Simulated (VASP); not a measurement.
# AlPCl2 in VASP: a series of runs

The runs below take AlPCl2 through single point, with PBE+D3(BJ).

All numbers are computed with VASP 6.6.1; they aren't measurements. Logs are shortened: lines on timing, memory, paths and dates and some standing lists are left out, and cuts for length are marked.

## Step 1: The cell of the first run

The cell holds a slab with vacuum, 4 atoms: a = 3.851 Å, b = 3.851 Å, c = 33.960 Å, α = 90.00°, β = 90.00°, γ = 120.00°.

## Step 2: Single point, PBE+D3(BJ) (biaxial strain -0.020, then relaxed in part)

The input, INCAR:

```
SYSTEM = AlPCl2
ALGO = Normal
DIPOL = 0.5 0.5 0.472
EDIFF = 1E-6
ENCUT = 400
GGA = PE
GGA_COMPAT = .FALSE.
IDIPOL = 3
ISIF = 2
ISMEAR = 0
IVDW = 12
LASPH = .TRUE.
LCHARG = .FALSE.
LDIPOL = .TRUE.
LREAL = .FALSE.
LWAVE = .FALSE.
NBANDS = 19
NELM = 120
NELMDL = -8
PREC = Accurate
SIGMA = 0.02
```

The input, KPOINTS:

```
k-points
0
G
  9 9 1
  0 0 0
```

The input, POSCAR:

```
AlPCl2
1.0
    3.8512817747      0.0000000000      0.0000000000
   -1.9256408873      3.3353078540      0.0000000000
    0.0000000000      0.0000000000     33.9600000000
Al P Cl
1 1 2
Direct
    0.3333333333      0.6666666667      0.4837814811
    0.6666666667      0.3333333333      0.4601246453
    0.3333333333      0.6666666667      0.5454831947
    0.6666666667      0.3333333333      0.3993032584
```

Potentials or basis: VASP PAW PBE potentials, release 64 (Al, P, Cl).

Command:

```
cat potpaw_PBE.64/Al/POTCAR potpaw_PBE.64/P/POTCAR potpaw_PBE.64/Cl/POTCAR > POTCAR
mpirun -np 1 vasp_std > vasp.out
```

OUTCAR:

```text
SYSTEM = AlPCl2
   EDIFF = 1E-6
   ENCUT = 400
   GGA = PE
   ISIF = 2
   ISMEAR = 0
   IVDW = 12
   LASPH = .TRUE.
   LREAL = .FALSE.
   NELM = 120
   NELMDL = -8
   PREC = Accurate
 IVDW          = 12

 ion  position               nearest neighbor table
   1  0.333  0.667  0.484-   3 2.10   2 2.36   2 2.36   2 2.36
   2  0.667  0.333  0.460-   4 2.07   1 2.36   1 2.36   1 2.36
   3  0.333  0.667  0.545-   1 2.10
   4  0.667  0.333  0.399-   2 2.07

  LATTYP: Found a hexagonal cell.
 ALAT       =     3.8512817747
 C/A-ratio  =     8.8178435094

  Lattice vectors:

 A1 = (   3.8512817747,   0.0000000000,   0.0000000000)
 A2 = (  -1.9256408873,   3.3353078540,   0.0000000000)
 A3 = (   0.0000000000,   0.0000000000,  33.9600000000)

Analysis of symmetry for initial positions (statically):
=====================================================================
 Subroutine PRICEL returns:
 Original cell was already a primitive cell.

 Routine SETGRP: Setting up the symmetry group for a
 hexagonal supercell.

 Subroutine GETGRP returns: Found  6 space group operations
 (whereof  6 operations were pure point group operations)
 out of a pool of 24 trial point group operations.

The static configuration has the point symmetry C_3v.

Analysis of symmetry for dynamics (positions and initial velocities):
=====================================================================
 Subroutine PRICEL returns:
 Original cell was already a primitive cell.

 Routine SETGRP: Setting up the symmetry group for a
 hexagonal supercell.

 Subroutine GETGRP returns: Found  6 space group operations
 (whereof  6 operations were pure point group operations)
 out of a pool of 24 trial point group operations.

The dynamic configuration has the point symmetry C_3v.

 Subroutine INISYM returns: Found  6 space group operations
 (whereof  6 operations are pure point group operations),
 and found     1 'primitive' translations

----------------------------------------------------------------------------------------

                                     Primitive cell

  volume of cell :     436.2233

  direct lattice vectors                    reciprocal lattice vectors
     3.851281775  0.000000000  0.000000000     0.259653814  0.149911199  0.000000000
    -1.925640887  3.335307854  0.000000000     0.000000000  0.299822398  0.000000000
     0.000000000  0.000000000 33.960000000     0.000000000  0.000000000  0.029446408

  length of vectors
     3.851281775  3.851281775 33.960000000     0.299822398  0.299822398  0.029446408
[... 81 lines left out ...]
   TEBEG  =    0.0;   TEEND  =   0.0 temperature during run
   PSTRESS=    0.0 pullay stress
   NELECT =      22.0000    total number of electrons
   NUPDOWN=      -1.0000    fix difference up-down
   EMIN   =  10.00;   EMAX   =-10.00  energy-range for DOS
   EFERMI =   0.00;   METHOD = LEGACY
   ISMEAR =     0;   SIGMA  =   0.02  broadening in eV -4-tet -1-fermi 0-gaus
   EFERMI_NEDOS =   21; number of points for ismear=-14 and -15
   IALGO  =     38    algorithm
   IMIX   =      4    mixing-type and parameters
     AMIX     =   0.40;   BMIX     =  1.00
     AMIX_MAG =   1.60;   BMIX_MAG =  1.00
  volume/ion in A,a.u.               =     109.06       735.95
  Fermi-wavevector in a.u.,A,eV,Ry     =   0.604848  1.142997  4.977567  0.365841
  Thomas-Fermi vector in A             =   1.658353
   LORBIT       =      0    0 simple, 1 ext, 2 COOP (PROOUT), +10 PAW based schemes
   GGA     = PE    functional components
   LHFCALC =     F    Hartree Fock is set to
   AEXX    =    0.0000 exact exchange contribution
   IVDW    =    12    specifies the selected vdW correction
   LEPSILON=     F    determine dielectric tensor
   LRPA    =     F    only Hartree local field effects (RPA)
 non-spin polarized calculation
 Gauss-broadening in eV      SIGMA  =   0.02
  energy-cutoff  :      400.00
  volume of cell :      436.22
 maximum number of plane-waves:      7959
 NGX is ok and might be reduce to    28
   NGX = 13   NGY = 13   NGZ =111

 dipolmoment           0.000000      0.000000     -0.000001 electrons x Angstroem

 number of electron      21.9999999 magnetization

 dipolmoment           0.000000      0.000000      0.090379 electrons x Angstroem

 Free energy of the ion-electron system (eV)
  ---------------------------------------------------
  ext. energy  EPLUGINS =         0.00000000
  ---------------------------------------------------
  free energy    TOTEN  =       -16.06019607 eV

  energy without entropy =      -16.06019607  energy(sigma->0) =      -16.06019607

 E-fermi :  -4.4000     XC(G=0):  -2.1501

 val. band max:       -4.5351671497   @ k =   0.0000   0.0000   0.0000
 cond. band min:      -2.7248020059   @ k =   0.0000   0.0000   0.0000
 fundamental gap:      1.8103651438
 Fermi energy:        -4.3999546110

 k-point     1 :       0.0000    0.0000    0.0000
  band No.  band energies     occupation
      1     -20.4285      2.00000
      2     -18.7571      2.00000
      3     -15.1360      2.00000
      4     -10.0595      2.00000
      5      -7.7861      2.00000
      6      -7.1844      2.00000
[... 241 lines left out ...]
      6      -8.8653      2.00000
[... 11 lines left out ...]
     18       4.4274      0.00000
     19       4.5499      0.00000

------------------------ aborting loop because EDIFF is reached ----------------------------------------

 vacuum level on the upper side and lower side of the slab       (xc-potential included)         0.617        -0.633

 Edisp (eV)   -0.70442

 E8    (eV) :    -0.2848

  FORCE on cell =-STRESS in cart. coord.  units (eV):
  Direction    XX          YY          ZZ          XY          YZ          ZX
  --------------------------------------------------------------------------------------
  -------------------------------------------------------------------------------------
  Total       1.05657     1.05657    -0.31733     0.00000    -0.00000     0.00000
  in kB       3.88061     3.88061    -1.16551     0.00000    -0.00000     0.00000
  external pressure =        2.20 kB  Pullay stress =        0.00 kB

 VOLUME and BASIS-vectors are now :
 -----------------------------------------------------------------------------
  energy-cutoff  :      400.00
  volume of cell :      436.22
      direct lattice vectors                 reciprocal lattice vectors
     3.851281775  0.000000000  0.000000000     0.259653814  0.149911199  0.000000000
    -1.925640887  3.335307854  0.000000000     0.000000000  0.299822398  0.000000000
     0.000000000  0.000000000 33.960000000     0.000000000  0.000000000  0.029446408

 POSITION                                       TOTAL-FORCE (eV/Angst)
 -----------------------------------------------------------------------------------
     -0.00000      2.22354     16.42922         0.000000     -0.000000      0.032737
      1.92564      1.11177     15.62583         0.000000      0.000000     -0.093897
     -0.00000      2.22354     18.52461        -0.000000     -0.000000     -0.035252
      1.92564      1.11177     13.56034         0.000000      0.000000      0.096412
 -----------------------------------------------------------------------------------
    total drift:                               -0.000000      0.000000      0.000122

  FREE ENERGIE OF THE ION-ELECTRON SYSTEM (eV)
  ---------------------------------------------------
  free  energy   TOTEN  =       -16.7646134569 eV

  energy  without entropy=      -16.7646134569  energy(sigma->0) =      -16.76461346

 vacuum level on the upper side and lower side of the slab         2.498         1.225
```

stdout:

```text
POSCAR found type information on POSCAR AlP Cl
 POSCAR found :  3 types and       4 ions
 scaLAPACK will be used
 LDA part: xc-table for (Slater+PW92), standard interpolation
 POSCAR, INCAR and KPOINTS ok, starting setup
 FFT: planning ... GRIDC
 FFT: planning ... GRID_SOFT
 FFT: planning ... GRID
 WAVECAR not read
 entering main loop
```

It took 2.6 min on 1 thread of Intel Xeon (Emerald Rapids), shared host; peak memory 0.45 GiB.

Results:

```
Free energy                : -16.7646 eV
Largest force              : 0.096 eV/Å
Band gap on the k mesh     : 1.81 eV
Dispersion energy per atom : -0.176 eV
```

Forces in eV/Å, atoms in the order of the input:
```
Al   0.000  0.000  0.033
P    0.000  0.000 -0.094
Cl   0.000  0.000 -0.035
Cl   0.000  0.000  0.096
```

Levels at points of the mesh, in eV from the valence-band top:
```csv
k point,band 7,band 8,band 9,band 10,band 11,band 12,band 13,band 14,band 15,band 16
"(0.00, 0.00, 0.00)",-2.65,-1.19,-1.19,0.00,0.00,1.81,3.49,5.02,5.02,5.44
```

Caveat: the cell differs from its parent crystal (biaxial strain -0.020, then relaxed in part).

## Step 3: Single point, PBE+D3(BJ) (biaxial strain +0.070, then relaxed in part)

The input, INCAR:

```
SYSTEM = AlPCl2
PREC     = Accurate       ! precision mode
ENCUT    = 400            ! plane-wave cutoff, eV
EDIFF    = 1E-6           ! SCF threshold, eV
ISMEAR   = 0              ! smearing method
SIGMA    = 0.02           ! smearing width, eV
LREAL    = .False.        ! projectors in reciprocal space
LASPH    = .True.         ! aspherical terms in the spheres
NELM     = 120            ! most SCF steps
ALGO     = Normal         ! electronic algorithm
ISIF     = 2              ! what is computed and relaxed
LWAVE    = .False.        ! write WAVECAR
LCHARG   = .False.        ! write CHGCAR
LDIPOL   = .True.       
IDIPOL   = 3            
DIPOL    = 0.5 0.5 0.472
GGA      = PE             ! functional
IVDW     = 12             ! dispersion correction
NBANDS   = 19             ! bands
GGA_COMPAT= .False.      
NELMDL   = -8
```

The input, KPOINTS:

```
regular mesh
0
Gamma
  9 9 1
  0 0 0
```

The input, POSCAR:

```
AlPCl2
1.0
    4.2049709173      0.0000000000      0.0000000000
   -2.1024854586      3.6416116365      0.0000000000
    0.0000000000      0.0000000000     33.9600000000
Al P Cl
1 1 2
Direct
    0.3333333333      0.6666666667      0.4820037712
    0.6666666667      0.3333333333      0.4620727053
    0.3333333333      0.6666666667      0.5439539401
    0.6666666667      0.3333333333      0.4006621629
```

Potentials or basis: VASP PAW PBE potentials, release 64 (Al, P, Cl).

Command:

```
cat potpaw_PBE.64/Al/POTCAR potpaw_PBE.64/P/POTCAR potpaw_PBE.64/Cl/POTCAR > POTCAR
mpirun -np 1 vasp_std > vasp.out
```

OUTCAR:

```text
SYSTEM = AlPCl2
   PREC = Accurate
   ENCUT = 400
   EDIFF = 1E-6
   ISMEAR = 0
   LREAL = .False.
   LASPH = .True.
   NELM = 120
   ISIF = 2
   GGA = PE
   IVDW = 12
   NELMDL = -8
 IVDW          = 12

 ion  position               nearest neighbor table
   1  0.333  0.667  0.482-   3 2.10   2 2.52   2 2.52   2 2.52
   2  0.667  0.333  0.462-   4 2.09   1 2.52   1 2.52   1 2.52
   3  0.333  0.667  0.544-   1 2.10
   4  0.667  0.333  0.401-   2 2.09

  LATTYP: Found a hexagonal cell.
 ALAT       =     4.2049709173
 C/A-ratio  =     8.0761557376

[... 457 lines left out ...]
  --------------------------------------------------------------------------------------
  -------------------------------------------------------------------------------------
  Total      -3.22983    -3.22983    -0.26011    -0.00000     0.00000    -0.00000
  in kB      -9.95097    -9.95097    -0.80139    -0.00000     0.00000    -0.00000
  external pressure =       -6.90 kB  Pullay stress =        0.00 kB

 VOLUME and BASIS-vectors are now :
 -----------------------------------------------------------------------------
  energy-cutoff  :      400.00
  volume of cell :      520.03
      direct lattice vectors                 reciprocal lattice vectors
     4.204970917  0.000000000  0.000000000     0.237813773  0.137301846  0.000000000
    -2.102485459  3.641611636  0.000000000     0.000000000  0.274603692  0.000000000
     0.000000000  0.000000000 33.960000000     0.000000000  0.000000000  0.029446408

 POSITION                                       TOTAL-FORCE (eV/Angst)
 -----------------------------------------------------------------------------------
     -0.00000      2.42774     16.36885         0.000000     -0.000000      0.030219
      2.10249      1.21387     15.69199         0.000000     -0.000000     -0.087085
     -0.00000      2.42774     18.47268        -0.000000      0.000000     -0.025261
      2.10249      1.21387     13.60649         0.000000      0.000000      0.082127
 -----------------------------------------------------------------------------------
    total drift:                                0.000000     -0.000000     -0.000022

  FREE ENERGIE OF THE ION-ELECTRON SYSTEM (eV)
  ---------------------------------------------------
  free  energy   TOTEN  =       -16.5544775549 eV

  energy  without entropy=      -16.5544775549  energy(sigma->0) =      -16.55447755

 vacuum level on the upper side and lower side of the slab         2.173         1.055
```

Run time: 3.1 min. Hardware: 1 thread of Intel Xeon (Emerald Rapids), shared host; peak memory 0.48 GiB.

What came out:

- Free energy: -16.5545 eV
- Largest force: 0.087 eV/Å
- Band gap on the k mesh: 1.60 eV
- Dispersion energy per atom: -0.143 eV

Forces on the atoms (eV/Å):
```
Al   0.000  0.000  0.030
P    0.000  0.000 -0.087
Cl   0.000  0.000 -0.025
Cl   0.000  0.000  0.082
```

Caveat: the cell differs from its parent crystal (biaxial strain +0.070, then relaxed in part).

## Step 4: Single point, PBE+D3(BJ) (biaxial strain +0.040, then relaxed in part)

The input, INCAR:

```
PREC = Accurate ; ENCUT = 400
EDIFF = 1E-6 ; ISMEAR = 0
SIGMA = 0.02 ; LREAL = False
LASPH = True ; NELM = 120
ALGO = Normal ; ISIF = 2
LWAVE = False ; LCHARG = False
LDIPOL = True ; IDIPOL = 3
DIPOL = 0.5 0.5 0.472 ; GGA = PE
IVDW = 12 ; NBANDS = 19
GGA_COMPAT = False ; NELMDL = -8
```

The input, KPOINTS:

```
Automatic mesh
0
Gamma
  9 9 1
```

The input, POSCAR:

```
AlPCl2
1.0
    4.0870745364      0.0000000000      0.0000000000
   -2.0435372682      3.5395103757      0.0000000000
    0.0000000000      0.0000000000     33.9600000000
Al P Cl
1 1 2
Direct
    0.3333333333      0.6666666667      0.4824621621
    0.6666666667      0.3333333333      0.4615818706
    0.3333333333      0.6666666667      0.5443425848
    0.6666666667      0.3333333333      0.4003059621
```

Command:

```
cat potpaw_PBE.64/Al/POTCAR potpaw_PBE.64/P/POTCAR potpaw_PBE.64/Cl/POTCAR > POTCAR
mpirun -np 1 vasp_std > vasp.out
```

It took 5.7 min on 1 thread of Intel Xeon 8481C, shared host; peak memory 0.46 GiB.

Results (log left out):

| Item | Value |
| --- | --- |
| Free energy | -16.7034 eV |
| Largest force | 0.092 eV/Å |
| Band gap on the k mesh | 1.82 eV |
| Dispersion energy per atom | -0.153 eV |

Forces on the atoms (eV/Å):
```
Al   0.000  0.000  0.025
P    0.000  0.000 -0.092
Cl   0.000  0.000 -0.022
Cl   0.000  0.000  0.090
```

Levels at points of the mesh, in eV from the valence-band top:
```
           k point  band 8  band 9  band 10  band 11  band 12  band 13  band 14  band 15
(0.00, 0.00, 0.00)   -1.20   -1.20     0.00     0.00     1.82     3.11     4.79     4.79
```

Caveat: the cell differs from its parent crystal (biaxial strain +0.040, then relaxed in part).

## Step 5: Summary

```csv
cell,gap on the mesh (eV),largest force (eV/Å)
"a = 3.851, b = 3.851, c = 33.960 Å, angles 90.0, 90.0, 120.0°, 4 atoms, biaxial strain -0.020, then relaxed in part",1.81,0.10
"a = 4.205, b = 4.205, c = 33.960 Å, angles 90.0, 90.0, 120.0°, 4 atoms, biaxial strain +0.070, then relaxed in part",1.60,0.09
"a = 4.087, b = 4.087, c = 33.960 Å, angles 90.0, 90.0, 120.0°, 4 atoms, biaxial strain +0.040, then relaxed in part",1.82,0.09
```

Alike in all rows: task single point; level PBE+D3(BJ); potentials or basis VASP PAW PBE potentials, release 64 (Al, P, Cl); no spin polarisation; k mesh 9 × 9 × 1; cutoff (eV) 400; smearing gaussian 0.02 eV.

Total energies depend on the potentials used, so only differences within one code and one set of settings carry meaning.
